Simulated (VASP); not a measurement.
A run of VASP 6.6.1 is set up as follows.

INCAR

```
PREC = Accurate
ENCUT = 400
EDIFF = 1E-6
ISMEAR = 0
SIGMA = 0.04
LREAL = False
LASPH = True
NELM = 120
ALGO = Normal
ISIF = 2
LWAVE = False
LCHARG = False
LDIPOL = True
IDIPOL = 3
DIPOL = 0.5 0.5 0.360
GGA = PE
IVDW = 12
NBANDS = 19
GGA_COMPAT = False
NELMDL = -8
```

KPOINTS

```
regular mesh
0
Gamma
  12 12 1
```

The input POSCAR:

```
TiS2
1.0
    3.2912913428      0.0000000000      0.0000000000
   -1.6456456714      2.8503419141      0.0000000000
    0.0000000000      0.0000000000     25.6600000000
S Ti
2 1
Direct
    0.3333333333      0.6666666667      0.3029690598
    0.6666666667      0.3333333333      0.4168206793
    0.0000000000      0.0000000000      0.3598974671
```

Potentials or basis: VASP PAW PBE potentials, release 64 (S, Ti_sv).

Launch:

```console
$ cat potpaw_PBE.64/S/POTCAR potpaw_PBE.64/Ti_sv/POTCAR > POTCAR
$ mpirun -np 1 vasp_std > vasp.out
```

(1) What does it give for the band gap on the k mesh?

(2) Estimate the dispersion energy per atom.

(3) Predict the largest force.

## Answers

(1) zero (bands 12 and 13 overlap by 0.38 eV).

(2) -0.290 eV.

(3) 0.041 eV/Å.

Time and hardware: the PBE+D3(BJ) single point behind this (3 atoms in its input) took 2.7 min on one MPI rank of Intel Xeon 8259CL. The host was shared with other jobs.
